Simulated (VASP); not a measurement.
Here is a VASP 6.6.1 calculation.

INCAR

```
SYSTEM = AlN
PREC     = Accurate       ! precision mode
ENCUT    = 520            ! plane-wave cutoff, eV
EDIFF    = 1E-6           ! SCF threshold, eV
ISMEAR   = -1             ! smearing method
SIGMA    = 0.1            ! smearing width, eV
LREAL    = .FALSE.        ! projectors in reciprocal space
LASPH    = .TRUE.         ! aspherical terms in the spheres
NELM     = 120            ! most SCF steps
ALGO     = Normal         ! electronic algorithm
ISIF     = 2              ! what is computed and relaxed
LWAVE    = .FALSE.        ! write WAVECAR
LCHARG   = .TRUE.         ! write CHGCAR
LDIPOL   = .TRUE.       
IDIPOL   = 3            
DIPOL    = 0.5 0.5 0.500
GGA      = PE             ! functional
LELF     = .TRUE.         ! ELF
LVHAR    = .TRUE.       
LVACPOTAV= .TRUE.       
NBANDS   = 26             ! bands
GGA_COMPAT= .FALSE.      
NELMDL   = -8
```

KPOINTS

```
Automatic mesh
0
G
  6 6 1
  0 0 0
```

POSCAR

```
AlN
1.0
    3.1130000000      0.0000000000      0.0000000000
   -1.5565000000      2.6959370000      0.0000000000
    0.0000000000      0.0000000000     25.3642800000
Al N
4 4
Direct
    0.3333333333      0.6666666667      0.3154041826
    0.6666666667      0.3333333333      0.4135934472
    0.3333333333      0.6666666667      0.5117827118
    0.6666666667      0.3333333333      0.6099719763
    0.3333333333      0.6666666667      0.3900280237
    0.6666666667      0.3333333333      0.4882172882
    0.3333333333      0.6666666667      0.5864065528
    0.6666666667      0.3333333333      0.6845958174
```

Potentials or basis: VASP PAW PBE potentials, release 64 (Al, N).

Launch:

```sh
$ cat potpaw_PBE.64/Al/POTCAR potpaw_PBE.64/N/POTCAR > POTCAR
$ mpirun -np 1 vasp_std > vasp.out
```

Task: What does it give for the largest force?

Result: 0.755 eV/Å.

Task: What does it give for the band gap on the k mesh?

Result: Zero (bands 16 and 17 overlap by 1.50 eV).

Forces in eV/Å, atoms in the order of the input:
```
Al   0.000  0.000 -0.311
Al   0.000  0.000  0.485
Al   0.000  0.000  0.652
Al   0.000  0.000  0.167
N    0.000  0.000 -0.202
N    0.000  0.000 -0.655
N    0.000  0.000 -0.755
N    0.000  0.000  0.620
```

Caveat: the k points lie up to 0.39 Å⁻¹ apart, too coarse for converged energies and pressures of a metal.

Run time: the PBE single point behind this (8 atoms in its input) needed 2 min on one MPI rank of Intel Xeon (Emerald Rapids). The host was shared with other jobs.
